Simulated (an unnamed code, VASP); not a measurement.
**HgTe: VASP beside the unnamed code**

```
Hg Te
1.0
     0.00000    3.32932    3.32932
     3.32932    0.00000    3.32932
     3.32932    3.32932    0.00000
Hg Te
1 1
Direct
  0.00000 0.00000 0.00000
  0.25000 0.25000 0.25000
```

Alike in both runs: task single point; functional r2SCAN; k mesh 10 × 10 × 10; occupations gaussian, width 0.05 eV; no spin polarisation.

```csv
,VASP,unnamed code
version,VASP 6.6.1,unnamed code
potentials or method,"VASP PAW PBE potentials, release 64 (Hg, Te)","scalar-relativistic, plane waves, PAW"
plane-wave cutoff (eV),520,500
valence electrons in the cell,18,36
```

```csv
,VASP,unnamed code,unnamed code less VASP
gap on the k mesh at the Fermi level (eV),none,none,-
pressure (GPa),-1.4,-1.4,-0.05
```

VASP's potentials were made for PBE, not for r2SCAN. A gap of «none» marks a metal or a gap that the smearing closes. With one functional, cell and mesh, what is left measures potentials, basis and numerics. VASP's potentials hold 18 valence electrons a cell and the unnamed code's 36, so a difference there can come from the potentials and not from the codes.

Spin-orbit coupling is off throughout.

How long it took:

- unnamed code: 9.8 s of wall time on 2 threads of an Arm Neoverse V2, started by `dft run input.yaml --threads 2 --pin off --max-ram 2662MiB --backend cpu --events-out ev --progress --plain --runs-dir out`.

Each run was timed once on a host shared with other jobs, which can slow it. A time includes anything else that the run computed. The unnamed code was a development build.
